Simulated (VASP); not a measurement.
# FeNi2O6 (C2) in VASP: single point with LDA

Aim: the single point of FeNi2O6 with LDA.

Everything below comes from runs of VASP 6.6.1. Logs are shortened: lines on timing, memory, paths and dates and some standing lists are left out, and cuts for length are marked.

**1. The cell of the first run**

It takes space group C2 (No. 5, monoclinic). The conventional cell has a = 8.946 Å, b = 3.413 Å, c = 6.363 Å, α = 90.00°, β = 111.55°, γ = 90.00°. Within 2.2 Å of O (site symmetry 1) lie 1 Ni at 1.63 Å and 1 Fe at 1.92 Å. Within 2.4 Å of O (site symmetry 1) lie 3 Ni at 1.77 to 2.04 Å and 2 O at 2.32 Å. Within 2.3 Å of O (site symmetry 1) lie 1 Ni at 1.65 Å and 2 Fe at 2.00 to 2.27 Å. Fe (site symmetry 2) has 6 O at 1.92 to 2.27 Å within 2.6 Å. Ni (site symmetry 1) has 5 O at 1.63 to 2.04 Å within 2.2 Å.

**2. Single point, LDA**

POSCAR reads:

```
FeNi2O6
1.0
    0.0000000000      3.4129750400      0.0000000000
    4.4728744600     -1.7064870200      0.0000000000
    2.3373166000      0.0000000000     -5.9184623300
O Fe Ni
6 1 2
Direct
    0.9950000000      0.9400000000      0.7160000000
    0.0550000000      0.0600000000      0.2840000000
    0.7030000000      0.3840000000      0.4320000000
    0.3190000000      0.6160000000      0.5680000000
    0.7030000000      0.3040000000      0.8910000000
    0.3990000000      0.6960000000      0.1090000000
    0.0000000000      0.0000000000      0.0000000000
    0.8260000000      0.6180000000      0.6530000000
    0.2080000000      0.3820000000      0.3470000000
```

INCAR.step1 reads:

```
PREC = Accurate
ENCUT = 520
EDIFF = 1E-7
ISMEAR = -1
SIGMA = 0.1
LREAL = F
LASPH = T
NELM = 100
ALGO = Normal
ISIF = 2
LWAVE = F
LCHARG = T
LMAXMIX = 4
NBANDS = 42
ISYM = 0
```

KPOINTS.step1 reads:

```
Automatic mesh
0
Gamma
  7 6 4
```

INCAR.step2 reads:

```
PREC = Accurate
ENCUT = 520
EDIFF = 1E-7
ISMEAR = -5
SIGMA = 0.1
LREAL = F
LASPH = T
NELM = 100
ALGO = Normal
ISIF = 2
LWAVE = F
LCHARG = F
LMAXMIX = 4
LORBIT = 10
NEDOS = 2001
ICHARG = 11
ISYM = 0
```

KPOINTS.step2 reads:

```
Automatic mesh
0
Gamma
  11 9 6
```

Potentials or basis: VASP PAW LDA potentials, release 64 (O, Fe, Ni).

Launch:

```console
$ cat potpaw_LDA.64/O/POTCAR potpaw_LDA.64/Fe/POTCAR potpaw_LDA.64/Ni/POTCAR > POTCAR
$ cp INCAR.step1 INCAR
$ cp KPOINTS.step1 KPOINTS
$ mpirun -np 1 vasp_std > vasp.out
$ cp INCAR.step2 INCAR
$ cp KPOINTS.step2 KPOINTS
$ mpirun -np 1 vasp_std > vasp.out
```

OUTCAR:

```text
PREC = Accurate
   ENCUT = 520
   EDIFF = 1E-7
   ISMEAR = -5
   LREAL = F
   LASPH = T
   NELM = 100
   ISIF = 2
   LORBIT = 10
   ICHARG = 11
   ISYM = 0

 ion  position               nearest neighbor table
   1  0.995  0.940  0.716-   8 1.63   7 1.92   9 2.45
   2  0.055  0.060  0.284-   9 1.63   7 1.92   8 2.45
   3  0.703  0.384  0.432-   9 1.77   9 1.81   8 2.04
   4  0.319  0.616  0.568-   8 1.77   8 1.81   9 2.04
   5  0.703  0.304  0.891-   8 1.65   7 2.00   7 2.27
   6  0.399  0.696  0.109-   9 1.65   7 2.00   7 2.27
   7  0.000  0.000  0.000-   1 1.92   2 1.92   5 2.00   6 2.00   6 2.27   5 2.27
   8  0.826  0.618  0.653-   1 1.63   5 1.65   4 1.77   4 1.81   3 2.04   2 2.45   9 3.05   9 3.05

   9  0.208  0.382  0.347-   2 1.63   6 1.65   3 1.77   3 1.81   4 2.04   1 2.45   8 3.05   8 3.05

IMPORTANT INFORMATION: All symmetrisations will be switched off!
NOSYMM: (Re-)initialisation of all symmetry stuff for point group C_1.

----------------------------------------------------------------------------------------

                                     Primitive cell

  volume of cell :      90.3501

  direct lattice vectors                    reciprocal lattice vectors
     0.000000000  3.412975040  0.000000000     0.111784907  0.292999506  0.044146047
     4.472874460 -1.706487020  0.000000000     0.223569879  0.000000000  0.088292120
     2.337316600  0.000000000 -5.918462330     0.000000000  0.000000000 -0.168962806

  length of vectors
     3.412975040  4.787348315  6.363273155     0.316691410  0.240372605  0.168962806

  position of ions in fractional coordinates (direct lattice)
     0.995000000  0.940000000  0.716000000
     0.055000000  0.060000000  0.284000000
     0.703000000  0.384000000  0.432000000
     0.319000000  0.616000000  0.568000000
     0.703000000  0.304000000  0.891000000
     0.399000000  0.696000000  0.109000000
     0.000000000  0.000000000  0.000000000
     0.826000000  0.618000000  0.653000000
     0.208000000  0.382000000  0.347000000

  ion indices of the primitive-cell ions
   primitive index   ion index
                 1           1
                 2           2
                 3           3
                 4           4
                 5           5
                 6           6
                 7           7
                 8           8
                 9           9

----------------------------------------------------------------------------------------

 KPOINTS: Automatic mesh

Automatic generation of k-mesh.
 Grid dimensions read from file:
 generate k-points for:   11    9    6

 Generating k-lattice:

  Cartesian coordinates                     Fractional coordinates (reciprocal lattice)
     0.010162264  0.026636319  0.004013277     0.090909091  0.000000000  0.000000000
     0.024841098  0.000000000  0.009810236     0.000000000  0.111111111  0.000000000
     0.000000000  0.000000000 -0.028160468     0.000000000  0.000000000  0.166666667

  Length of vectors
     0.028790128  0.026708067  0.028160468

  Shift w.r.t. Gamma in fractional coordinates (k-lattice)
     0.000000000  0.000000000  0.000000000

 -----------------------------------------------------------------------------
|                                                                             |
|           W    W    AA    RRRRR   N    N  II  N    N   GGGG   !!!           |
|           W    W   A  A   R    R  NN   N  II  NN   N  G    G  !!!           |
|           W    W  A    A  R    R  N N  N  II  N N  N  G       !!!           |
|           W WW W  AAAAAA  RRRRR   N  N N  II  N  N N  G  GGG   !            |
|           WW  WW  A    A  R   R   N   NN  II  N   NN  G    G                |
|           W    W  A    A  R    R  N    N  II  N    N   GGGG   !!!           |
|                                                                             |
|     Your reciprocal lattice and k-lattice belong to different lattice       |
|     classes:                                                                |
|                                                                             |
|        The reciprocal lattice is base-centered monoclinic,                  |
|        whereas your k-lattice is triclinic.                                 |
|                                                                             |
|     Results are often still useful ...                                      |
|                                                                             |
 -----------------------------------------------------------------------------

 WARNING: IBZKPT: internal override: KBLOWUP is changed to .FALSE.
      ... skipping the blow-up phase ...

 TETIRR: Found   1780 inequivalent tetrahedra from     3564

 Subroutine IBZKPT returns following result:
 ===========================================

 Found    298 irreducible k-points:

 Following reciprocal coordinates:
            Coordinates               Weight
  0.000000  0.000000  0.000000      1.000000
  0.090909  0.000000  0.000000      2.000000
  0.181818  0.000000 -0.000000      2.000000
  0.272727 -0.000000 -0.000000      2.000000
  0.363636  0.000000  0.000000      2.000000
  0.454545  0.000000 -0.000000      2.000000
[... 16 lines left out ...]
  0.454545  0.222222 -0.000000      2.000000
 -0.454545  0.222222  0.000000      2.000000
 [... further k-points ...]
   k-points           NKPTS =    298   k-points in BZ     NKDIM =    298   number of bands    NBANDS=     38
   number of dos      NEDOS =   2001   number of ions     NIONS =      9
   total plane-waves  NPLWV =  48384
   dimension x,y,z NGX =    28 NGY =   36 NGZ =   48
   dimension x,y,z NGXF=    56 NGYF=   72 NGZF=   96
   ions per type =               6   1   2
   NGX,Y,Z   is equivalent  to a cutoff of  13.64, 12.50, 12.54 a.u.
   NGXF,Y,Z  is equivalent  to a cutoff of  27.28, 25.00, 25.08 a.u.
 SYSTEM =  unknown system
   PREC   = accura    normal or accurate (medium, high low for compatibility)
   ISTART =      0    job   : 0-new  1-cont  2-samecut
   ICHARG =     11    charge: 1-file 2-atom 10-const
   ISPIN  =      1    spin polarized calculation?
   LNONCOLLINEAR =      F non collinear calculations
   LSORBIT =      F    spin-orbit coupling
   LASPH  =      T    aspherical Exc in radial PAW
   ENCUT  =  520.0 eV  38.22 Ry    6.18 a.u.   6.35  8.90 11.83*2*pi/ulx,y,z
   NELM   =    100;   NELMIN=  2; NELMDL=  0     # of ELM steps
   EDIFF  = 0.1E-06   stopping-criterion for ELM
   LREAL  =      F    real-space projection
   EDIFFG = 0.1E-05   stopping-criterion for IOM
   NSW    =      0    number of steps for IOM
   IBRION =     -1    ionic relax: 0-MD 1-quasi-New 2-CG
   NFREE  =      0    steps in history (QN), initial steepest desc. (CG)
   ISIF   =      2    stress and relaxation
   ISYM   =      0    0-nonsym 1-usesym 2-fastsym
   POTIM  = 0.5000    time-step for ionic-motion
   TEBEG  =    0.0;   TEEND  =   0.0 temperature during run
   PSTRESS=    0.0 pullay stress
   NELECT =      64.0000    total number of electrons
   NUPDOWN=      -1.0000    fix difference up-down
   EMIN   =  10.00;   EMAX   =-10.00  energy-range for DOS
   EFERMI =   0.00;   METHOD = LEGACY
   ISMEAR =    -5;   SIGMA  =   0.10  broadening in eV -4-tet -1-fermi 0-gaus
   EFERMI_NEDOS =   21; number of points for ismear=-14 and -15
   IALGO  =     38    algorithm
   IMIX   =      4    mixing-type and parameters
     AMIX     =   0.40;   BMIX     =  1.00
     AMIX_MAG =   1.60;   BMIX_MAG =  1.00
  volume/ion in A,a.u.               =      10.04        67.75
  Fermi-wavevector in a.u.,A,eV,Ry     =   1.459347  2.757766 28.976244  2.129694
  Thomas-Fermi vector in A             =   2.575925
   LORBIT       =     10    0 simple, 1 ext, 2 COOP (PROOUT), +10 PAW based schemes
   GGA     = CA    functional components
   LHFCALC =     F    Hartree Fock is set to
   AEXX    =    0.0000 exact exchange contribution
   IVDW    =     0    specifies the selected vdW correction
   LEPSILON=     F    determine dielectric tensor
   LRPA    =     F    only Hartree local field effects (RPA)
 non-spin polarized calculation
 Fermi weights with tetrahedron method with Bloechl corrections
  energy-cutoff  :      520.00
  volume of cell :       90.35
 maximum number of plane-waves:      2464
 NGX is ok and might be reduce to    28

 number of electron      64.0000017 magnetization

 Free energy of the ion-electron system (eV)
  ---------------------------------------------------
  ext. energy  EPLUGINS =         0.00000000
  ---------------------------------------------------
  free energy    TOTEN  =       -60.11201917 eV

  energy without entropy =      -60.11201917  energy(sigma->0) =      -60.11201917

 E-fermi :   3.2323     XC(G=0): -11.8636

 val. band max:        3.2515902663   @ k =  -0.1818   0.4444   0.3333
 cond. band min:       3.2230422846   @ k =  -0.4545   0.4444   0.1667
 fundamental gap:     -0.0285479817
 Fermi energy:         3.2323440958

 k-point     1 :       0.0000    0.0000    0.0000
  band No.  band energies     occupation
      1     -16.3261      2.00000
      2     -14.8736      2.00000
      3     -14.7351      2.00000
      4     -14.4217      2.00000
      5     -14.3133      2.00000
      6     -13.9359      2.00000
[... 30 lines left out ...]
     37       4.4126      0.00000
     38       4.8765      0.00000
[... 941 lines left out ...]
     37       4.5195      0.00000
     38       4.6424      0.00000

 [... further k-points ...]

------------------------ aborting loop because EDIFF is reached ----------------------------------------

  FORCE on cell =-STRESS in cart. coord.  units (eV):
  Direction    XX          YY          ZZ          XY          YZ          ZX
  --------------------------------------------------------------------------------------
  -------------------------------------------------------------------------------------
  Total        3.2590511     -9.7520699     -4.3960790      0.0001706      0.0005248      4.4519476
  in kB       57.7927087   -172.9333197    -77.9556073      0.0030259      0.0093063     78.9463257
  external PRESSURE =     -64.3654061 kB  Pullay stress =       0.0000000 kB

 VOLUME and BASIS-vectors are now :
 -----------------------------------------------------------------------------
  energy-cutoff  :      520.00
  volume of cell :       90.35
      direct lattice vectors                 reciprocal lattice vectors
     0.000000000  3.412975040  0.000000000     0.111784907  0.292999506  0.044146047
     4.472874460 -1.706487020  0.000000000     0.223569879  0.000000000  0.088292120
     2.337316600  0.000000000 -5.918462330     0.000000000  0.000000000 -0.168962806

 POSITION                                       TOTAL-FORCE (eV/Angst)
 -----------------------------------------------------------------------------------
      5.87802      1.79181     -4.23762         4.012210     -0.031458     -3.193755
      0.93217      0.08532     -1.68084        -4.009567     -0.032751      3.193361
      2.72730      1.74403     -2.55678        -0.159435      0.590935     -0.130326
      4.08289      0.03754     -3.36169         0.160028      0.593704      0.130427
      3.44230      1.88055     -5.27335        -2.925171      0.329423     -3.627064
      3.36789      0.17406     -0.64511         2.927518      0.326170      3.627950
      0.00000      0.00000      0.00000        -0.002378     -0.932867      0.001627
      4.29050      1.76451     -3.86476        -1.641901     -0.424012      4.011654
      2.51969      0.05802     -2.05371         1.638697     -0.419143     -4.013874
 -----------------------------------------------------------------------------------
    total drift:                                0.000294      0.004354      0.000234

  FREE ENERGIE OF THE ION-ELECTRON SYSTEM (eV)
  ---------------------------------------------------
  free  energy   TOTEN  =       -60.1120191661 eV

  energy  without entropy=      -60.1120191661  energy(sigma->0) =      -60.11201917

 total charge

# of ion       s       p       d       tot
------------------------------------------
    1        1.583   3.314   0.000   4.897
    2        1.583   3.314   0.000   4.897
    3        1.584   3.343   0.000   4.926
    4        1.584   3.343   0.000   4.926
    5        1.574   3.314   0.000   4.889
    6        1.574   3.314   0.000   4.889
    7        0.335   0.465   6.095   6.895
    8        0.598   0.950   8.360   9.908
    9        0.598   0.950   8.360   9.909
--------------------------------------------------
tot         11.014  22.307  22.814  56.135
```

Run time: 21 min. Hardware: 1 thread of AMD EPYC 7R13 (Zen 3), shared host; peak memory 0.82 GiB.

What came out:

* Valence electrons inside the program's atomic spheres: O 4.90, 4.93, 4.89 (each value once); Fe 6.89; Ni 9.91

Caveat: the run has no spin polarisation; semilocal functionals often make such compounds metallic where correlation or magnetic order opens a gap, which also shifts bond lengths.
